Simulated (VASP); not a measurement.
# WS2 in VASP: relaxation of the atoms with PBE+D3(BJ)

Aim: the relaxation of the atoms of WS2 with PBE+D3(BJ).

Everything below comes from runs of VASP 6.6.1. Logs are shortened: lines on timing, memory, paths and dates and some standing lists are left out, and cuts for length are marked.

## 1. The cell of the first run

The cell holds a slab with vacuum, 3 atoms: a = 3.160 Å, b = 3.160 Å, c = 16.939 Å, α = 90.00°, β = 90.00°, γ = 120.00°.

## 2. Relaxation of the atoms, PBE+D3(BJ)

Contents of INCAR:

```
PREC = Accurate ; ENCUT = 520
EDIFF = 1E-6 ; ISMEAR = 0
SIGMA = 0.05 ; LREAL = F
LASPH = T ; NELM = 60
ALGO = Normal ; ISIF = 2
LWAVE = F ; LCHARG = F
GGA = PE ; IVDW = 12
IBRION = 2 ; NSW = 50
EDIFFG = -0.01
```

Contents of KPOINTS:

```
regular mesh
0
Gamma
  12 12 2
```

Contents of POSCAR:

```
WS2
1.0
    3.1597167055      0.0000000000      0.0000000000
   -1.5798583527      2.7363949357      0.0000000000
    0.0000000000      0.0000000000     16.9394647289
W S
1 2
Direct
    0.3333333333      0.6666666667      0.0000000000
    0.6666666667      0.3333333333      0.9069626068
    0.6666666667      0.3333333333      0.0930373932
```

Potentials or basis: VASP PAW PBE potentials, release 64 (W_sv, S).

Command:

```sh
cat potpaw_PBE.64/W_sv/POTCAR potpaw_PBE.64/S/POTCAR > POTCAR
mpirun -np 1 vasp_std > vasp.out
```

OUTCAR:

```text
PREC = Accurate
   ENCUT = 520
   EDIFF = 1E-6
   ISMEAR = 0
   LREAL = F
   LASPH = T
   NELM = 60
   ISIF = 2
   GGA = PE
   IVDW = 12
   IBRION = 2
   NSW = 50
   EDIFFG = -0.01
 IVDW          = 12

 ion  position               nearest neighbor table
   1  0.333  0.667  0.000-   2 2.41   3 2.41   2 2.41   3 2.41   2 2.41   3 2.41
   2  0.667  0.333  0.907-   1 2.41   1 2.41   1 2.41
   3  0.667  0.333  0.093-   1 2.41   1 2.41   1 2.41

  LATTYP: Found a hexagonal cell.
 ALAT       =     3.1597167055
 C/A-ratio  =     5.3610707249

  Lattice vectors:

 A1 = (   3.1597167055,   0.0000000000,   0.0000000000)
 A2 = (  -1.5798583527,   2.7363949357,   0.0000000000)
 A3 = (   0.0000000000,   0.0000000000,  16.9394647289)

Analysis of symmetry for initial positions (statically):
=====================================================================
 Subroutine PRICEL returns:
 Original cell was already a primitive cell.

 Routine SETGRP: Setting up the symmetry group for a
 hexagonal supercell.

 Subroutine GETGRP returns: Found 12 space group operations
 (whereof 12 operations were pure point group operations)
 out of a pool of 24 trial point group operations.

The static configuration has the point symmetry D_3h.

Analysis of symmetry for dynamics (positions and initial velocities):
=====================================================================
 Subroutine PRICEL returns:
 Original cell was already a primitive cell.

 Routine SETGRP: Setting up the symmetry group for a
 hexagonal supercell.

 Subroutine GETGRP returns: Found 12 space group operations
 (whereof 12 operations were pure point group operations)
 out of a pool of 24 trial point group operations.

The dynamic configuration has the point symmetry D_3h.

 Subroutine INISYM returns: Found 12 space group operations
 (whereof 12 operations are pure point group operations),
 and found     1 'primitive' translations

----------------------------------------------------------------------------------------

                                     Primitive cell

  volume of cell :     146.4626

  direct lattice vectors                    reciprocal lattice vectors
     3.159716706  0.000000000  0.000000000     0.316484069  0.182722162  0.000000000
    -1.579858353  2.736394936  0.000000000     0.000000000  0.365444325  0.000000000
     0.000000000  0.000000000 16.939464729     0.000000000  0.000000000  0.059033743

  length of vectors
     3.159716706  3.159716705 16.939464729     0.365444325  0.365444325  0.059033743

  position of ions in fractional coordinates (direct lattice)
     0.333333333  0.666666667  0.000000000
     0.666666667  0.333333333  0.906962607
     0.666666667  0.333333333  0.093037393

  ion indices of the primitive-cell ions
   primitive index   ion index
                 1           1
                 2           2
                 3           3

----------------------------------------------------------------------------------------

 KPOINTS: regular mesh

Automatic generation of k-mesh.
 Grid dimensions read from file:
 generate k-points for:   12   12    2

 Generating k-lattice:

  Cartesian coordinates                     Fractional coordinates (reciprocal lattice)
     0.026373672  0.015226847  0.000000000     0.083333333  0.000000000  0.000000000
     0.000000000  0.030453694  0.000000000     0.000000000  0.083333333  0.000000000
     0.000000000  0.000000000  0.029516871     0.000000000  0.000000000  0.500000000

  Length of vectors
     0.030453694  0.030453694  0.029516871

  Shift w.r.t. Gamma in fractional coordinates (k-lattice)
     0.000000000  0.000000000  0.000000000

 Subroutine IBZKPT returns following result:
 ===========================================

 Found     38 irreducible k-points:

 Following reciprocal coordinates:
            Coordinates               Weight
  0.000000  0.000000  0.000000      1.000000
  0.083333 -0.000000  0.000000      6.000000
  0.166667 -0.000000  0.000000      6.000000
  0.250000  0.000000  0.000000      6.000000
  0.333333 -0.000000  0.000000      6.000000
  0.416667 -0.000000  0.000000      6.000000
[... 16 lines left out ...]
  0.250000  0.000000  0.500000      6.000000
  0.333333 -0.000000  0.500000      6.000000
 [... further k-points ...]
   k-points           NKPTS =     38   k-points in BZ     NKDIM =     38   number of bands    NBANDS=     17
   number of dos      NEDOS =    301   number of ions     NIONS =      3
   total plane-waves  NPLWV =  72576
   dimension x,y,z NGX =    24 NGY =   24 NGZ =  126
   dimension x,y,z NGXF=    48 NGYF=   48 NGZF=  252
   ions per type =               1   2
   NGX,Y,Z   is equivalent  to a cutoff of  12.63, 12.63, 12.37 a.u.
   NGXF,Y,Z  is equivalent  to a cutoff of  25.25, 25.25, 24.73 a.u.
 SYSTEM =  unknown system
   PREC   = accura    normal or accurate (medium, high low for compatibility)
   ISTART =      0    job   : 0-new  1-cont  2-samecut
   ICHARG =      2    charge: 1-file 2-atom 10-const
   ISPIN  =      1    spin polarized calculation?
   LNONCOLLINEAR =      F non collinear calculations
   LSORBIT =      F    spin-orbit coupling
   LASPH  =      T    aspherical Exc in radial PAW
   ENCUT  =  520.0 eV  38.22 Ry    6.18 a.u.   5.87  5.87 31.50*2*pi/ulx,y,z
   NELM   =     60;   NELMIN=  2; NELMDL= -5     # of ELM steps
   EDIFF  = 0.1E-05   stopping-criterion for ELM
   LREAL  =      F    real-space projection
   EDIFFG = -.1E-01   stopping-criterion for IOM
   NSW    =     50    number of steps for IOM
   IBRION =      2    ionic relax: 0-MD 1-quasi-New 2-CG
   NFREE  =      1    steps in history (QN), initial steepest desc. (CG)
   ISIF   =      2    stress and relaxation
   ISYM   =      2    0-nonsym 1-usesym 2-fastsym
   POTIM  = 0.5000    time-step for ionic-motion
   TEBEG  =    0.0;   TEEND  =   0.0 temperature during run
   PSTRESS=    0.0 pullay stress
   NELECT =      26.0000    total number of electrons
   NUPDOWN=      -1.0000    fix difference up-down
   EMIN   =  10.00;   EMAX   =-10.00  energy-range for DOS
   EFERMI =   0.00;   METHOD = LEGACY
   ISMEAR =     0;   SIGMA  =   0.05  broadening in eV -4-tet -1-fermi 0-gaus
   EFERMI_NEDOS =   21; number of points for ismear=-14 and -15
   IALGO  =     38    algorithm
   IMIX   =      4    mixing-type and parameters
     AMIX     =   0.40;   BMIX     =  1.00
     AMIX_MAG =   1.60;   BMIX_MAG =  1.00
  volume/ion in A,a.u.               =      48.82       329.46
  Fermi-wavevector in a.u.,A,eV,Ry     =   0.920076  1.738692 11.517876  0.846540
  Thomas-Fermi vector in A             =   2.045341
   LORBIT       =      0    0 simple, 1 ext, 2 COOP (PROOUT), +10 PAW based schemes
   GGA     = PE    functional components
   LHFCALC =     F    Hartree Fock is set to
   AEXX    =    0.0000 exact exchange contribution
   IVDW    =    12    specifies the selected vdW correction
   LEPSILON=     F    determine dielectric tensor
   LRPA    =     F    only Hartree local field effects (RPA)
 conjugate gradient relaxation of ions
 non-spin polarized calculation
 Gauss-broadening in eV      SIGMA  =   0.05
  energy-cutoff  :      520.00
  volume of cell :      146.46
 maximum number of plane-waves:      3986
 NGX is ok and might be reduce to    24
   NGX = 11   NGY = 11   NGZ = 63

 number of electron      25.9999999 magnetization

 Free energy of the ion-electron system (eV)
  ---------------------------------------------------
  ext. energy  EPLUGINS =         0.00000000
  ---------------------------------------------------
  free energy    TOTEN  =       -23.66661405 eV

  energy without entropy =      -23.66661405  energy(sigma->0) =      -23.66661405

 E-fermi :  -0.7512     XC(G=0):  -4.5875

 val. band max:       -1.1108872072   @ k =   0.3333   0.3333   0.0000
 cond. band min:       0.8114377175   @ k =   0.3333   0.3333   0.0000
 fundamental gap:      1.9223249246
 Fermi energy:        -0.7512108844

 k-point     1 :       0.0000    0.0000    0.0000
  band No.  band energies     occupation
      1     -75.1189      2.00000
      2     -39.3700      2.00000
      3     -39.1965      2.00000
      4     -39.1965      2.00000
      5     -15.9328      2.00000
      6     -14.3089      2.00000
[... 9 lines left out ...]
     16       1.9558      0.00000
     17       1.9558      0.00000

 k-point     2 :       0.0833   -0.0000    0.0000
  band No.  band energies     occupation
      1     -75.1177      2.00000
      2     -39.3656      2.00000
      3     -39.2211      2.00000
      4     -39.2022      2.00000
      5     -15.8154      2.00000
      6     -14.2647      2.00000
[... 9 lines left out ...]
     16       1.8516      0.00000
     17       2.0403      0.00000

 k-point     3 :       0.1667   -0.0000    0.0000
  band No.  band energies     occupation
      1     -75.1143      2.00000
      2     -39.3536      2.00000
      3     -39.2875      2.00000
      4     -39.2177      2.00000
      5     -15.4809      2.00000
      6     -14.1392      2.00000
[... 9 lines left out ...]
     16       1.7407      0.00000
     17       2.5335      0.00000

 k-point     4 :       0.2500    0.0000    0.0000
  band No.  band energies     occupation
      1     -75.1097      2.00000
      2     -39.3770      2.00000
      3     -39.3370      2.00000
      4     -39.2388      2.00000
      5     -14.9830      2.00000
      6     -13.9543      2.00000
[... 9 lines left out ...]
     16       2.0964      0.00000
     17       3.0380      0.00000

 k-point     5 :       0.3333   -0.0000    0.0000
  band No.  band energies     occupation
      1     -75.1051      2.00000
      2     -39.4653      2.00000
      3     -39.3205      2.00000
      4     -39.2598      2.00000
      5     -14.4175      2.00000
      6     -13.7505      2.00000
[... 9 lines left out ...]
     16       2.5664      0.00000
     17       3.3960      0.00000

 k-point     6 :       0.4167   -0.0000    0.0000
  band No.  band energies     occupation
      1     -75.1017      2.00000
      2     -39.5290      2.00000
      3     -39.3083      2.00000
      4     -39.2751      2.00000
      5     -13.9379      2.00000
      6     -13.5860      2.00000
[... 9 lines left out ...]
     16       2.8707      0.00000
     17       3.5841      0.00000

 k-point     7 :       0.5000    0.0000    0.0000
  band No.  band energies     occupation
      1     -75.1004      2.00000
      2     -39.5522      2.00000
      3     -39.3039      2.00000
      4     -39.2807      2.00000
      5     -13.7420      2.00000
      6     -13.5218      2.00000
[... 9 lines left out ...]
     16       2.9518      0.00000
     17       3.6397      0.00000

 k-point     8 :       0.0833    0.0833    0.0000
  band No.  band energies     occupation
      1     -75.1154      2.00000
      2     -39.3574      2.00000
      3     -39.2653      2.00000
      4     -39.2141      2.00000
      5     -15.5893      2.00000
      6     -14.1797      2.00000
[... 9 lines left out ...]
     16       1.6717      0.00000
     17       2.4377      0.00000
[... 203 lines left out ...]
      1     -75.0981      2.00000
      2     -39.4623      2.00000
      3     -39.4280      2.00000
      4     -39.2956      2.00000
      5     -13.4126      2.00000
      6     -13.3467      2.00000
[... 9 lines left out ...]
     16       2.9635      0.00000
     17       4.5394      0.00000

 k-point    20 :       0.0000    0.0000    0.5000
  band No.  band energies     occupation
      1     -75.1189      2.00000
      2     -39.3700      2.00000
      3     -39.1965      2.00000
      4     -39.1965      2.00000
      5     -15.9328      2.00000
      6     -14.3089      2.00000
[... 9 lines left out ...]
     16       1.9558      0.00000
     17       1.9558      0.00000

 k-point    21 :       0.0833   -0.0000    0.5000
  band No.  band energies     occupation
      1     -75.1177      2.00000
      2     -39.3656      2.00000
      3     -39.2211      2.00000
      4     -39.2022      2.00000
      5     -15.8154      2.00000
      6     -14.2647      2.00000
[... 9 lines left out ...]
     16       1.8516      0.00000
     17       2.0403      0.00000

 k-point    22 :       0.1667   -0.0000    0.5000
  band No.  band energies     occupation
      1     -75.1143      2.00000
      2     -39.3535      2.00000
      3     -39.2875      2.00000
      4     -39.2177      2.00000
      5     -15.4809      2.00000
      6     -14.1392      2.00000
[... 9 lines left out ...]
     16       1.7407      0.00000
     17       2.5335      0.00000

 k-point    23 :       0.2500    0.0000    0.5000
  band No.  band energies     occupation
      1     -75.1097      2.00000
      2     -39.3770      2.00000
      3     -39.3370      2.00000
      4     -39.2388      2.00000
      5     -14.9829      2.00000
      6     -13.9543      2.00000
[... 9 lines left out ...]
     16       2.0964      0.00000
     17       3.0380      0.00000

 k-point    24 :       0.3333   -0.0000    0.5000
  band No.  band energies     occupation
      1     -75.1051      2.00000
      2     -39.4653      2.00000
      3     -39.3205      2.00000
      4     -39.2598      2.00000
      5     -14.4175      2.00000
      6     -13.7505      2.00000
[... 9 lines left out ...]
     16       2.5664      0.00000
     17       3.3960      0.00000

 [... further k-points ...]

------------------------ aborting loop because EDIFF is reached ----------------------------------------

 Edisp (eV)   -0.93226

 E8    (eV) :    -0.4184

  FORCE on cell =-STRESS in cart. coord.  units (eV):
  Direction    XX          YY          ZZ          XY          YZ          ZX
  --------------------------------------------------------------------------------------
  -------------------------------------------------------------------------------------
  Total      -0.02198    -0.02198    -0.03108    -0.00000    -0.00000    -0.00000
  in kB      -0.24040    -0.24040    -0.34003    -0.00000    -0.00000    -0.00000
  external pressure =       -0.27 kB  Pullay stress =        0.00 kB

 VOLUME and BASIS-vectors are now :
 -----------------------------------------------------------------------------
  energy-cutoff  :      520.00
  volume of cell :      146.46
      direct lattice vectors                 reciprocal lattice vectors
     3.159716706  0.000000000  0.000000000     0.316484069  0.182722162  0.000000000
    -1.579858353  2.736394936  0.000000000     0.000000000  0.365444325  0.000000000
     0.000000000  0.000000000 16.939464729     0.000000000  0.000000000  0.059033743

 POSITION                                       TOTAL-FORCE (eV/Angst)
 -----------------------------------------------------------------------------------
     -0.00000      1.82426      0.00000        -0.000000      0.000000      0.000000
      1.57986      0.91213     15.36346        -0.000000     -0.000000     -0.002895
      1.57986      0.91213      1.57600         0.000000     -0.000000      0.002895
 -----------------------------------------------------------------------------------
    total drift:                               -0.000000      0.000000     -0.000000

  FREE ENERGIE OF THE ION-ELECTRON SYSTEM (eV)
  ---------------------------------------------------
  free  energy   TOTEN  =       -24.5988709814 eV

  energy  without entropy=      -24.5988709814  energy(sigma->0) =      -24.59887098

 reached required accuracy - stopping structural energy minimisation
```

It took 3 min on 1 thread of Oxide Virtual Turin-like, shared host; peak memory 0.26 GiB.

What came out:

| Item | Value |
| --- | --- |
| Free energy | -24.5989 eV |
| Band gap on the k mesh | 1.92 eV |
| Dispersion energy per atom | -0.311 eV |

Forces on the atoms (eV/Å):
```
W    0.000  0.000  0.000
S    0.000  0.000 -0.003
S    0.000  0.000  0.003
```

Final structure:
```yaml
crystal:
  lattice:
    - [3.15972, 0.00000, 0.00000]
    - [-1.57986, 2.73639, 0.00000]
    - [0.00000, 0.00000, 16.93946]
  atoms:
    - { symbol: W, position: [0.33333, 0.66667, 0.00000] }
    - { symbol: S, position: [0.66667, 0.33333, 0.90696] }
    - { symbol: S, position: [0.66667, 0.33333, 0.09304] }
```

Levels at points of the mesh, in eV from the valence-band top:
| k point | band 11 | band 12 | band 13 | band 14 | band 15 | band 16 |
| --- | --- | --- | --- | --- | --- | --- |
| (0.00, 0.00, 0.00) | -1.57 | -1.57 | -0.14 | 2.93 | 2.93 | 3.07 |
| (0.50, 0.00, 0.00) | -2.22 | -1.22 | -0.96 | 2.95 | 3.37 | 4.06 |
| (0.00, 0.00, 0.50) | -1.57 | -1.57 | -0.14 | 2.93 | 2.93 | 3.07 |
| (0.50, 0.00, 0.50) | -2.22 | -1.22 | -0.96 | 2.95 | 3.37 | 4.06 |

Caveat: the relaxation stopped at its first step, so nothing moved; spin-orbit coupling is left out, which moves the levels of the heavy elements.
